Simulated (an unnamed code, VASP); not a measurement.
Os in VASP and in the unnamed code

```
CELL_PARAMETERS angstrom
2.94006 0.00000 0.00000
-1.47003 2.54617 0.00000
0.00000 0.00000 7.15382
ATOMIC_POSITIONS crystal
Os 0.00000 0.00000 0.37451
Os 0.00000 0.00000 0.62549
```

Alike in both runs: task relaxation of cell and atoms; functional PBE; k mesh 6 × 6 × 4; occupations gaussian, width 0.1 eV; no spin polarisation.

```csv
,VASP,unnamed code
version,VASP 6.6.1,unnamed code
potentials or method,"VASP PAW PBE potentials, release 64 (Os_sv_GW), cutoff 560 eV","scalar-relativistic, plane waves, PAW"
valence electrons in the cell,32,32
```

```csv
,VASP,unnamed code,unnamed code less VASP
"gap on the k mesh at the Fermi level, each at its own relaxed structure (eV)",none,none,-
relaxed volume (Å³/atom),17.39,17.46,+0.070
relaxed length of the cell vector where the two differ most in proportion (Å),5.615,5.637,+0.0227
```

A gap of «none» marks a metal or a gap that the smearing closes.

The k mesh is coarse, so the values compare programs but aren't converged. Neither program's run includes spin-orbit coupling. Noted on VASP's run: the volume moved by over 15 %.

Cost of the runs:

- unnamed code: 18 s of wall time on 1 thread of an Arm Neoverse V2, started by `dft run input.yaml --threads 1 --pin off --max-ram 2560MiB --backend cpu --events-out ev --progress --plain --runs-dir out`.

Each run was timed once on a host shared with other jobs, which can slow it. The unnamed code's time covers its whole relaxation, of 16 steps. The unnamed code was a development build. These times show the scale of the cost.
